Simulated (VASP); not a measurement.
# MgCd2O3 (R-3m) in VASP: a series of runs

MgCd2O3 is run at these levels: PBE; tasks: relaxation of cell and atoms, single point.

Program: VASP 6.6.1. These are calculated values, not measurements. Logs are shortened: lines on timing, memory, paths and dates and some standing lists are left out, and cuts for length are marked.

## 1. The cell of the first run

The structure is trigonal, space group R-3m (No. 166). The conventional cell has a = 5.330 Å, b = 5.330 Å, c = 12.565 Å, α = 90.00°, β = 90.00°, γ = 120.00°. Mg (site symmetry -3m) has 6 O at 2.60 Å and 6 Cd at 3.12 Å within 3.4 Å. Cd (site symmetry 3m) has 9 O at 3.02 to 3.10 Å and 3 Mg at 3.12 Å and 4 Cd at 3.19 to 3.24 Å within 4.0 Å. Within 3.4 Å of O (site symmetry 2/m) lie 2 Mg at 2.60 Å and 4 O at 2.67 Å and 6 Cd at 3.02 to 3.10 Å.

The cell was generated, and may not be a known phase.

## 2. Relaxation of cell and atoms, PBE

The input, INCAR:

```
SYSTEM = MgCd2O3
PREC = Accurate ; ENCUT = 600
EDIFF = 1E-7 ; ISMEAR = 0
SIGMA = 0.15 ; LREAL = .False.
LASPH = .True. ; NELM = 120
ALGO = Normal ; ISIF = 3
LWAVE = .False. ; LCHARG = .False.
GGA = PE ; IBRION = 2
NSW = 36 ; EDIFFG = -0.08
GGA_COMPAT = .False. ; NELMIN = 4
```

The input, KPOINTS:

```
regular mesh
0
Gamma
  3 3 3
  0 0 0
```

The input, POSCAR:

```
MgCd2O3
1.0
    2.6651127800      1.5387035800      4.1883322900
   -2.6651127800      1.5387035800      4.1883322900
    0.0000000000     -3.0774071600      4.1883322900
Mg Cd O
1 2 3
Direct
    0.5000000000      0.5000000000      0.5000000000
    0.1267618200      0.1267618200      0.1267618200
    0.8732381800      0.8732381800      0.8732381800
    0.0000000000      0.5000000000      0.5000000000
    0.5000000000      0.0000000000      0.5000000000
    0.5000000000      0.5000000000      0.0000000000
```

Potentials or basis: VASP PAW PBE potentials, release 64 (Mg, Cd, O).

The run is started by

```console
$ cat potpaw_PBE.64/Mg/POTCAR potpaw_PBE.64/Cd/POTCAR potpaw_PBE.64/O/POTCAR > POTCAR
$ mpirun -np 1 vasp_std > vasp.out
```

OUTCAR:

```text
SYSTEM = MgCd2O3
   PREC = Accurate
   ENCUT = 600
   EDIFF = 1E-7
   ISMEAR = 0
   LREAL = .False.
   LASPH = .True.
   NELM = 120
   ISIF = 3
   GGA = PE
   IBRION = 2
   NSW = 36
   EDIFFG = -0.08
   NELMIN = 4

 ion  position               nearest neighbor table
   1  0.500  0.500  0.500-   6 2.60   6 2.60   4 2.60   5 2.60   5 2.60   4 2.60   3 3.12   2 3.12
                             3 3.12   2 3.12   3 3.12   2 3.12
   2  0.127  0.127  0.127-   1 3.12   1 3.12   1 3.12   3 3.19   3 3.24   3 3.24   3 3.24
   3  0.873  0.873  0.873-   1 3.12   1 3.12   1 3.12   2 3.19   2 3.24   2 3.24   2 3.24
   4  0.000  0.500  0.500-   1 2.60   1 2.60
   5  0.500  0.000  0.500-   1 2.60   1 2.60
   6  0.500  0.500  0.000-   1 2.60   1 2.60

  LATTYP: Found a trigonal (rhomboedric) cell.
 ALAT       =     5.1973610812
 COS(alpha) =     0.4741094106

  Lattice vectors:

 A1 = (   2.6651127800,   1.5387035800,   4.1883322900)
 A2 = (  -2.6651127800,   1.5387035800,   4.1883322900)
 A3 = (   0.0000000000,  -3.0774071600,   4.1883322900)

Analysis of symmetry for initial positions (statically):
=====================================================================
 Subroutine PRICEL returns:
 Original cell was already a primitive cell.

 Routine SETGRP: Setting up the symmetry group for a
 trigonal (rhombohedral) supercell.

 Subroutine GETGRP returns: Found 12 space group operations
 (whereof 12 operations were pure point group operations)
 out of a pool of 12 trial point group operations.

The static configuration has the point symmetry D_3d.

Analysis of symmetry for dynamics (positions and initial velocities):
=====================================================================
 Subroutine PRICEL returns:
 Original cell was already a primitive cell.

 Routine SETGRP: Setting up the symmetry group for a
 trigonal (rhombohedral) supercell.

 Subroutine GETGRP returns: Found 12 space group operations
 (whereof 12 operations were pure point group operations)
 out of a pool of 12 trial point group operations.

The dynamic configuration has the point symmetry D_3d.

 Subroutine INISYM returns: Found 12 space group operations
 (whereof 12 operations are pure point group operations),
 and found     1 'primitive' translations

----------------------------------------------------------------------------------------

                                     Primitive cell

  volume of cell :     103.0535

  direct lattice vectors                    reciprocal lattice vectors
     2.665112780  1.538703580  4.188332290     0.187609321  0.108316292  0.079586172
    -2.665112780  1.538703580  4.188332290    -0.187609321  0.108316292  0.079586172
[... 58 lines left out ...]
   total plane-waves  NPLWV =  74088
   dimension x,y,z NGX =    42 NGY =   42 NGZ =   42
   dimension x,y,z NGXF=    84 NGYF=   84 NGZF=   84
   ions per type =               1   2   3
   NGX,Y,Z   is equivalent  to a cutoff of  13.43, 13.43, 13.43 a.u.
   NGXF,Y,Z  is equivalent  to a cutoff of  26.87, 26.87, 26.87 a.u.
 SYSTEM =  MgCd2O3
   PREC   = accura    normal or accurate (medium, high low for compatibility)
   ISTART =      0    job   : 0-new  1-cont  2-samecut
   ICHARG =      2    charge: 1-file 2-atom 10-const
   ISPIN  =      1    spin polarized calculation?
   LNONCOLLINEAR =      F non collinear calculations
   LSORBIT =      F    spin-orbit coupling
   LASPH  =      T    aspherical Exc in radial PAW
   ENCUT  =  600.0 eV  44.10 Ry    6.64 a.u.  10.38 10.38 10.38*2*pi/ulx,y,z
   NELM   =    120;   NELMIN=  4; NELMDL= -5     # of ELM steps
   EDIFF  = 0.1E-06   stopping-criterion for ELM
   LREAL  =      F    real-space projection
   EDIFFG = -.8E-01   stopping-criterion for IOM
   NSW    =     36    number of steps for IOM
   IBRION =      2    ionic relax: 0-MD 1-quasi-New 2-CG
   NFREE  =      1    steps in history (QN), initial steepest desc. (CG)
   ISIF   =      3    stress and relaxation
   ISYM   =      2    0-nonsym 1-usesym 2-fastsym
   POTIM  = 0.5000    time-step for ionic-motion
   TEBEG  =    0.0;   TEEND  =   0.0 temperature during run
   PSTRESS=    0.0 pullay stress
   NELECT =      44.0000    total number of electrons
   NUPDOWN=      -1.0000    fix difference up-down
   EMIN   =  10.00;   EMAX   =-10.00  energy-range for DOS
   EFERMI =   0.00;   METHOD = LEGACY
   ISMEAR =     0;   SIGMA  =   0.15  broadening in eV -4-tet -1-fermi 0-gaus
   EFERMI_NEDOS =   21; number of points for ismear=-14 and -15
   IALGO  =     38    algorithm
   IMIX   =      4    mixing-type and parameters
     AMIX     =   0.40;   BMIX     =  1.00
     AMIX_MAG =   1.60;   BMIX_MAG =  1.00
  volume/ion in A,a.u.               =      17.18       115.91
  Fermi-wavevector in a.u.,A,eV,Ry     =   1.232740  2.329540 20.676058  1.519647
  Thomas-Fermi vector in A             =   2.367498
   LORBIT       =      0    0 simple, 1 ext, 2 COOP (PROOUT), +10 PAW based schemes
   GGA     = PE    functional components
   LHFCALC =     F    Hartree Fock is set to
   AEXX    =    0.0000 exact exchange contribution
   IVDW    =     0    specifies the selected vdW correction
   LEPSILON=     F    determine dielectric tensor
   LRPA    =     F    only Hartree local field effects (RPA)
 conjugate gradient relaxation of ions
 non-spin polarized calculation
 Gauss-broadening in eV      SIGMA  =   0.15
  energy-cutoff  :      600.00
  volume of cell :      103.05
 maximum number of plane-waves:      3467
 NGX is ok and might be reduce to    42

--------------------------------------- Ionic step        1  -------------------------------------------

 number of electron      44.0000007 magnetization

 Free energy of the ion-electron system (eV)
  ---------------------------------------------------
  ext. energy  EPLUGINS =         0.00000000
  ---------------------------------------------------
  free energy    TOTEN  =       -17.06487954 eV

  energy without entropy =      -16.99477431  energy(sigma->0) =      -17.02982693

 E-fermi :   1.1202     XC(G=0):  -9.8562

 val. band max:        1.0262545089   @ k =  -0.3333   0.3333   0.0000
 cond. band min:       1.1952733139   @ k =  -0.3333   0.3333   0.0000
 fundamental gap:      0.1690188050
 Fermi energy:         1.1201581848
[... 650 lines left out ...]
     25       9.7368      0.00000
     26      10.1469      0.00000

[... ionic steps 4 to 12 ...]

--------------------------------------- Ionic step       13  -------------------------------------------

 number of electron      44.0000008 magnetization

------------------------ aborting loop because EDIFF is reached ----------------------------------------
[... 75 lines left out ...]
--------------------------------------- Ionic step       15  -------------------------------------------

 number of electron      44.0000008 magnetization

 Free energy of the ion-electron system (eV)
  ---------------------------------------------------
  ext. energy  EPLUGINS =         0.00000000
  ---------------------------------------------------
  free energy    TOTEN  =       -24.39071270 eV

  energy without entropy =      -24.37544982  energy(sigma->0) =      -24.38308126

 E-fermi :   1.6773     XC(G=0): -10.7704

 val. band max:        1.5406686521   @ k =   0.3333   0.3333   0.3333
 cond. band min:       1.9605469626   @ k =   0.3333   0.3333   0.3333
 fundamental gap:      0.4198783105
 Fermi energy:         1.6773403734
[... 205 lines left out ...]
  FREE ENERGIE OF THE ION-ELECTRON SYSTEM (eV)
  ---------------------------------------------------
  free  energy   TOTEN  =       -24.3907127039 eV

  energy  without entropy=      -24.3754498217  energy(sigma->0) =      -24.38308126

 reached required accuracy - stopping structural energy minimisation
```

Run time: 7.4 min. Hardware: 1 thread of Intel Xeon 8481C, shared host; peak memory 0.29 GiB.

What came out:

```yaml
Free_energy: -24.3907 eV
Relaxed_volume: 13.55 Å³/atom
Relaxed_cell: a = 4.363 Å, b = 4.363 Å, c = 4.363 Å, α = 82.83°, β = 82.83°, γ = 82.83°
Space_group_after_relaxing_to_0.1_Å: R-3m (No. 166)
Pressure_after_relaxing: -0.2 GPa
Largest_force_after_relaxing: 0.028 eV/Å
Band_gap_on_the_k_mesh: zero (bands 22 and 23 overlap by 0.29 eV)
```

Forces in eV/Å, atoms in the order of the input:
```
Mg   0.000  0.000  0.000
Cd   0.000  0.000  0.028
Cd   0.000  0.000 -0.028
O    0.000  0.000  0.000
O    0.000  0.000  0.000
O    0.000  0.000  0.000
```

Final structure:
```cif
data_structure
_symmetry_space_group_name_H-M 'P 1'
_symmetry_Int_Tables_number 1
_cell_length_a 4.3633
_cell_length_b 4.3633
_cell_length_c 4.3633
_cell_angle_alpha 82.829
_cell_angle_beta 82.829
_cell_angle_gamma 82.829
_cell_volume 81.27
loop_
_atom_site_label
_atom_site_type_symbol
_atom_site_fract_x
_atom_site_fract_y
_atom_site_fract_z
_atom_site_occupancy
Mg1 Mg 0.50000 0.50000 0.50000 1
Cd1 Cd 0.16177 0.16177 0.16177 1
Cd2 Cd 0.83823 0.83823 0.83823 1
O1 O 0.00000 0.50000 0.50000 1
O2 O 0.50000 0.00000 0.50000 1
O3 O 0.50000 0.50000 0.00000 1
```

Levels at points of the mesh, in eV from the Fermi level:
```csv
k point,band 20,band 21,band 22,band 23,band 24,band 25
"(0.00, 0.00, 0.00)",-0.91,-0.50,-0.43,-0.43,5.83,5.83
```

Caveat: the k points lie up to 0.49 Å⁻¹ apart in the final cell; the volume moved by over 15 % at a fixed basis, so the end points are rough; semilocal functionals underestimate gaps, and a narrow one can read as zero.

## 3. Single point, PBE

This run uses another cell than the first one, of 13.44 Å³/atom.

The input, INCAR:

```
SYSTEM = MgCd2O3
PREC = Accurate
ENCUT = 600
EDIFF = 1E-6
ISMEAR = 0
SIGMA = 0.15
LREAL = .FALSE.
LASPH = .TRUE.
NELM = 120
ALGO = Normal
ISIF = 2
LWAVE = .FALSE.
LCHARG = .TRUE.
GGA = PE
LELF = .TRUE.
LVHAR = .TRUE.
NBANDS = 31
GGA_COMPAT = .FALSE.
```

The input, KPOINTS:

```
Automatic mesh
0
G
  3 3 3
  0 0 0
```

The input, POSCAR:

```
MgCd2O3
1.0
    2.8788880833      1.6621268099      2.8081970106
   -2.8788880833      1.6621268099      2.8081970106
    0.0000000000     -3.3242536197      2.8081970106
Mg Cd O
1 2 3
Direct
    0.0000000000      0.0000000000      0.0000000000
    0.3378916546      0.3378916546      0.3378916546
    0.6621083454      0.6621083454      0.6621083454
    0.5000000000      0.0000000000      0.0000000000
    0.0000000000      0.5000000000      0.0000000000
    0.0000000000      0.0000000000      0.5000000000
```

Potentials or basis: VASP PAW PBE potentials, release 64 (Mg, Cd, O).

The run is started by

```console
$ cat potpaw_PBE.64/Mg/POTCAR potpaw_PBE.64/Cd/POTCAR potpaw_PBE.64/O/POTCAR > POTCAR
$ mpirun -np 1 vasp_std > vasp.out
```

Wall time 53 s (1 thread of Intel Xeon 8481C, shared host); peak memory 0.21 GiB.

The run converged. Its results:

- Free energy: -24.3752 eV
- Pressure: 0.7 GPa
- Largest force: 0.094 eV/Å
- Band gap on the k mesh: zero (bands 22 and 23 overlap by 0.30 eV)

Forces in eV/Å, atoms in the order of the input:
```
Mg   0.000  0.000  0.000
Cd   0.000  0.000  0.094
Cd   0.000  0.000 -0.094
O    0.000  0.000  0.000
O    0.000  0.000  0.000
O    0.000  0.000  0.000
```

Stress tensor (GPa, compression positive):
```
0.41 0.00 0.00
0.00 0.41 0.00
0.00 0.00 1.29
```

Levels at points of the mesh, in eV from the Fermi level:
```
           k point  band 19  band 20  band 21  band 22  band 23  band 24  band 25  band 26
(0.00, 0.00, 0.00)    -0.91    -0.91    -0.52    -0.43    -0.43     5.85     5.85     6.55
```

Caveat: the k points lie up to 0.49 Å⁻¹ apart; semilocal functionals underestimate gaps, and a narrow one can read as zero.

The gap in the log of VASP goes by the Fermi energy; the results here count the filled bands.